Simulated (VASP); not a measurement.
# KI (Fm-3m) in VASP: notebook, part 2 of 2

VASP 6.6.1. Earlier steps stand in the parts before.

## Step 4: Single point, r2SCAN

This run uses another cell than the first one, of 33.65 Å³/atom.

Input file POSCAR:

```
KI
1.0
    3.2283799384      3.2283799384      0.0000000000
   -3.2283799384      3.2283799384      0.0000000000
    0.0000000000      3.2283799384      3.2283799384
K I
1 1
Direct
    0.0000000000      0.0000000000      0.0000000000
    0.5000000000      0.5000000000      0.0000000000
```

Input file INCAR.step1:

```
PREC = Accurate
ENCUT = 520
ISMEAR = 0
SIGMA = 0.01
LREAL = False
LASPH = True
NELM = 80
NBANDS = 15
GGA = PE
ALGO = Normal
EDIFF = 1E-4
LWAVE = True
LCHARG = False
```

Input file INCAR.step2:

```
PREC = Accurate
ENCUT = 520
EDIFF = 1E-6
ISMEAR = 0
SIGMA = 0.01
LREAL = False
LASPH = True
NELM = 80
ALGO = Normal
ISIF = 2
LWAVE = False
LCHARG = False
METAGGA = R2SCAN
LMIXTAU = True
NBANDS = 15
ISTART = 1
```

Input file KPOINTS:

```
Automatic mesh
0
Gamma
  6 6 6
```

The run is started by

```bash
cat potpaw_PBE.64/K_sv/POTCAR potpaw_PBE.64/I/POTCAR > POTCAR
cp INCAR.step1 INCAR
mpirun -np 1 vasp_std > vasp.out
cp INCAR.step2 INCAR
mpirun -np 1 vasp_std > vasp.out
```

Wall time 42 s (1 thread of Intel Xeon 8481C, shared host); peak memory 0.22 GiB.

The run converged. Its results:

```yaml
Free_energy: -33.6150 eV
Pressure: 7.0 GPa
Band_gap_on_the_k_mesh: 4.74 eV (least direct gap 5.28 eV)
```

Levels at points of the mesh, in eV from the valence-band top:
```tsv
k point	band 4	band 5	band 6	band 7	band 8	band 9	band 10	band 11	band 12	band 13
(0.00, 0.00, 0.00)	-12.10	-11.37	0.00	0.00	0.00	5.47	6.76	6.76	6.76	7.81
(0.50, 0.00, 0.00)	-12.11	-10.45	-2.08	-0.65	-0.65	6.26	8.93	9.29	9.29	9.74
(0.50, 0.50, 0.00)	-12.16	-11.05	-1.49	-0.55	-0.55	4.74	7.17	8.97	10.44	10.87
```

Caveat: the cell stands under pressure; the PAW data sets were made with another functional, which shifts forces and pressure a little; spin-orbit coupling is left out, which moves the levels of the heavy elements. A k mesh can miss the band edges.

## Step 5: Relaxation of cell and atoms, r2SCAN, target pressure 4 GPa, at which the enthalpy is minimised

Input file POSCAR:

```
KI
1.0
    3.5459548430      3.5459548430      0.0000000000
   -3.5459548430      3.5459548430      0.0000000000
    0.0000000000      3.5459548430      3.5459548430
K I
1 1
Direct
    0.0000000000      0.0000000000      0.0000000000
    0.5000000000      0.5000000000      0.0000000000
```

Input file INCAR.step1:

```
  ALGO = Normal
  EDIFF = 1E-4
  ENCUT = 600
  GGA = PE
  ISMEAR = 0
  LASPH = T
  LCHARG = F
  LREAL = F
  LWAVE = T
  NELM = 80
  PREC = Accurate
  SIGMA = 0.01
```

Input file INCAR.step2:

```
  ALGO = Normal
  EDIFF = 1E-6
  EDIFFG = -0.002
  ENCUT = 600
  IBRION = 2
  ISIF = 3
  ISMEAR = 0
  ISTART = 1
  LASPH = T
  LCHARG = F
  LMIXTAU = T
  LREAL = F
  LWAVE = F
  METAGGA = R2SCAN
  NELM = 80
  NSW = 100
  PREC = Accurate
  PSTRESS = 40.0
  SIGMA = 0.01
```

Input file KPOINTS:

```
k-points
0
Gamma
  6 6 6
```

The run is started by

```bash
cat potpaw_PBE.64/K_sv/POTCAR potpaw_PBE.64/I/POTCAR > POTCAR
cp INCAR.step1 INCAR
mpirun -np 1 vasp_std > vasp.out
cp INCAR.step2 INCAR
mpirun -np 1 vasp_std > vasp.out
```

Run time: 6.5 min. Hardware: 1 thread of Intel Xeon 8481C, shared host; peak memory 0.27 GiB.

It converged, with:

```
Free energy                                                : -33.8209 eV
Relaxed volume                                             : 36.64 Å³/atom
Relaxed cell                                               : a = 4.697 Å, b = 4.697 Å, c = 4.697 Å, α = 60.00°, β = 60.00°, γ = 90.00°
Space group after relaxing (to 0.1 Å)                      : Fm-3m (No. 225)
Energy change on relaxing (the run minimises the enthalpy) : +82.4 meV/atom
Ionic steps                                                : 6
Pressure after relaxing                                    : 4.0 GPa
Band gap on the k mesh                                     : 4.98 eV (least direct gap 5.16 eV)
```

Step by step:
| step | energy change (eV) | largest force (eV/Å) | pressure (GPa) | volume (Å³) |
| --- | --- | --- | --- | --- |
| 1 | 0.0000 | 0.0000 | 0.01 | 89.17 |
| 2 | 0.1133 | 0.0000 | 3.13 | 75.60 |
| 3 | 0.1601 | 0.0000 | 3.93 | 73.47 |
| 4 | 0.1674 | 0.0000 | 4.05 | 73.18 |
| 5 | 0.1642 | 0.0000 | 3.99 | 73.31 |
| 6 | 0.1649 | 0.0000 | 4.00 | 73.28 |

Final structure:
```cif
data_structure
_symmetry_space_group_name_H-M 'P 1'
_symmetry_Int_Tables_number 1
_cell_length_a 4.6971
_cell_length_b 4.6971
_cell_length_c 4.6971
_cell_angle_alpha 60.000
_cell_angle_beta 60.000
_cell_angle_gamma 90.000
_cell_volume 73.28
loop_
_atom_site_label
_atom_site_type_symbol
_atom_site_fract_x
_atom_site_fract_y
_atom_site_fract_z
_atom_site_occupancy
K1 K 0.00000 0.00000 0.00000 1
I1 I 0.50000 0.50000 0.00000 1
```

Levels at points of the mesh, in eV from the valence-band top:
```tsv
k point	band 4	band 5	band 6	band 7	band 8	band 9	band 10	band 11	band 12
(0.00, 0.00, 0.00)	-12.15	-11.16	0.00	0.00	0.00	5.16	6.89	6.89	6.89
(0.50, 0.00, 0.00)	-12.15	-10.50	-1.81	-0.53	-0.53	6.20	8.79	9.13	9.13
(0.50, 0.50, 0.00)	-12.19	-10.90	-1.33	-0.49	-0.49	4.98	6.95	8.95	10.16
```

Caveat: the cell is relaxed towards a set pressure, so the run minimises the enthalpy, not the energy; the volume moved by over 15 % at a fixed basis, so the end points are rough; the PAW data sets were made with another functional, which shifts forces and pressure a little; spin-orbit coupling is left out, which moves the levels of the heavy elements. A k mesh can miss the band edges.

## Step 6: Single point, r2SCAN

This run uses another cell than the first one, of 36.60 Å³/atom.

Input file POSCAR:

```
KI
1.0
    3.3201116157      3.3201116157      0.0000000000
   -3.3201116157      3.3201116157      0.0000000000
    0.0000000000      3.3201116157      3.3201116157
K I
1 1
Direct
    0.0000000000      0.0000000000      0.0000000000
    0.5000000000      0.5000000000      0.0000000000
```

Input file INCAR.step1:

```
SYSTEM = KI
ALGO = Normal
EDIFF = 1E-4
ENCUT = 520
GGA = PE
ISMEAR = 0
LASPH = .TRUE.
LCHARG = .FALSE.
LREAL = .FALSE.
LWAVE = .TRUE.
NBANDS = 15
NELM = 100
PREC = Accurate
SIGMA = 0.01
```

Input file INCAR.step2:

```
SYSTEM = KI
ALGO = Normal
EDIFF = 1E-7
ENCUT = 520
ISIF = 2
ISMEAR = 0
ISTART = 1
LASPH = .TRUE.
LCHARG = .FALSE.
LMIXTAU = .TRUE.
LREAL = .FALSE.
LWAVE = .FALSE.
METAGGA = R2SCAN
NBANDS = 15
NELM = 100
PREC = Accurate
SIGMA = 0.01
```

Input file KPOINTS:

```
k-points
0
G
  6 6 6
  0 0 0
```

Potentials or basis: VASP PAW PBE potentials, release 64 (K_sv, I).

The run is started by

```bash
cat potpaw_PBE.64/K_sv/POTCAR potpaw_PBE.64/I/POTCAR > POTCAR
cp INCAR.step1 INCAR
mpirun -np 1 vasp_std > vasp.out
cp INCAR.step2 INCAR
mpirun -np 1 vasp_std > vasp.out
```

Run time: 46 s. Hardware: 1 thread of Intel Xeon 8481C, shared host; peak memory 0.22 GiB.

It converged, with:

```yaml
Free_energy: -33.8164 eV
Pressure: 4.0 GPa
Band_gap_on_the_k_mesh: 4.98 eV (least direct gap 5.16 eV)
```

Levels at points of the mesh, in eV from the valence-band top:
| k point | band 6 | band 7 | band 8 | band 9 | band 10 | band 11 |
| --- | --- | --- | --- | --- | --- | --- |
| (0.00, 0.00, 0.00) | 0.00 | 0.00 | 0.00 | 5.16 | 6.88 | 6.88 |
| (0.50, 0.00, 0.00) | -1.81 | -0.53 | -0.53 | 6.20 | 8.79 | 9.13 |
| (0.50, 0.50, 0.00) | -1.34 | -0.49 | -0.49 | 4.98 | 6.95 | 8.96 |

Caveat: the cell stands under pressure; the PAW data sets were made with another functional, which shifts forces and pressure a little; spin-orbit coupling is left out, which moves the levels of the heavy elements.

## Step 7: Overview

| task | cell | cutoff (eV) | gap on the mesh (eV) | pressure (GPa) |
| --- | --- | --- | --- | --- |
| relaxation of cell and atoms | relaxed to 2 GPa from a = 5.015 Å, angles 60.0, 60.0, 90.0°, 2 atoms | 600 | 4.91 | 2.0 |
| single point | a = 4.819 Å, angles 60.0, 60.0, 90.0°, 2 atoms | 520 | 4.91 | 2.0 |
| single point | a = 4.566 Å, angles 60.0, 60.0, 90.0°, 2 atoms | 520 | 4.74 | 7.0 |
| relaxation of cell and atoms | relaxed to 4 GPa from a = 5.015 Å, angles 60.0, 60.0, 90.0°, 2 atoms | 600 | 4.98 | 4.0 |
| single point | a = 4.695 Å, angles 60.0, 60.0, 90.0°, 2 atoms | 520 | 4.98 | 4.0 |

Alike in all rows: level r2SCAN; potentials or basis VASP PAW PBE potentials, release 64 (K_sv, I); no spin polarisation; k mesh 6 × 6 × 6; smearing gaussian 0.01 eV.

Caveats: the PAW data sets were made with another functional, which shifts forces and pressure a little; spin-orbit coupling is left out, which moves the levels of the heavy elements; the cell is relaxed towards a set pressure, so the run minimises the enthalpy, not the energy (at least some runs); the cell stands under pressure (at least some runs); the volume moved by over 15 % at a fixed basis, so the end points are rough (at least some runs).

Absolute energies hang on the potentials; compare differences alone.
